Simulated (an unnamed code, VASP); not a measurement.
Two plane-wave programs on InAs

The input INCAR:

```
SYSTEM = InAs
  PREC = Accurate
  ENCUT = 600
  EDIFF = 1E-6
  ISMEAR = -1
  SIGMA = 0.15
  LREAL = .FALSE.
  LASPH = .TRUE.
  NELM = 60
  ALGO = Normal
  ISIF = 3
  LWAVE = .FALSE.
  LCHARG = .FALSE.
  GGA = CA
  IBRION = 2
  NSW = 80
  EDIFFG = -0.001
```

KPOINTS

```
Automatic mesh
0
G
  10 10 10
  0 0 0
```

File POSCAR:

```
InAs
1.0
    0.0000000000      3.0130236965      3.0130236965
    3.0130236965      0.0000000000      3.0130236965
    3.0130236965      3.0130236965      0.0000000000
In As
1 1
Direct
    0.2500000000      0.2500000000      0.2500000000
    0.0000000000      0.0000000000      0.0000000000
```

Input for the unnamed code:

```yaml
crystal:
  lattice:
    - [0.0, 3.0130236965, 3.0130236965]
    - [3.0130236965, 0.0, 3.0130236965]
    - [3.0130236965, 3.0130236965, 0.0]
  atoms:
    - { symbol: In, position: [0.25, 0.25, 0.25] }
    - { symbol: As, position: [0.0, 0.0, 0.0] }
basis:
  ecutwfc: 420
kpoints:
  mp_grid: { grid: [10, 10, 10] }
hamiltonian:
  xc: lda
  pseudopotentials: { kind: paw, paw: { folder: soft_1 } }
scf:
  occupations: { method: fermi_dirac, width: 0.15 }
output:
  forces: true
  stress: true
  eigenvalues: true
relax:
  adjacent_minimum: "off"
  f_tol: 0.001
  max_steps: 60
  cell: { stress_tol: 0.01 }
```

Alike in both runs: task relaxation of cell and atoms; functional LDA; k mesh 10 × 10 × 10; occupations fermi-dirac, width 0.15 eV; no spin polarisation.

```csv
,VASP,unnamed code
version,VASP 6.6.1,unnamed code
potentials or method,"VASP PAW LDA potentials, release 64 (In_d, As), cutoff 600 eV","scalar-relativistic, plane waves, PAW"
valence electrons in the cell,18,28
```

```csv
,VASP,unnamed code,unnamed code less VASP
"gap on the k mesh at the Fermi level, each at its own relaxed structure (eV)",none,none,-
relaxed volume (Å³/atom),27.44,27.36,-0.083
relaxed cell length with the largest relative difference (Å),4.266,4.261,-0.0043
```

LDA's correlation is that of Perdew and Zunger in VASP and of Perdew and Wang (1992) in the unnamed code. A gap of «none» marks a metal or a gap that the smearing closes. VASP's potentials hold 18 valence electrons a cell and the unnamed code's 28, so a difference there can come from the potentials and not from the codes.

Cost of the runs:

- unnamed code: 2.9 s of wall time on 4 threads of an Intel Xeon 6975P-C (Granite Rapids), started by `dft run input.yaml --threads 4 --pin off --max-ram 10240MiB --backend cpu --events-out ev --progress --plain --runs-dir out`.

Each run was timed once on a host shared with other jobs, which can slow it. The unnamed code's time covers its whole relaxation, of 3 steps. The unnamed code was a development build.
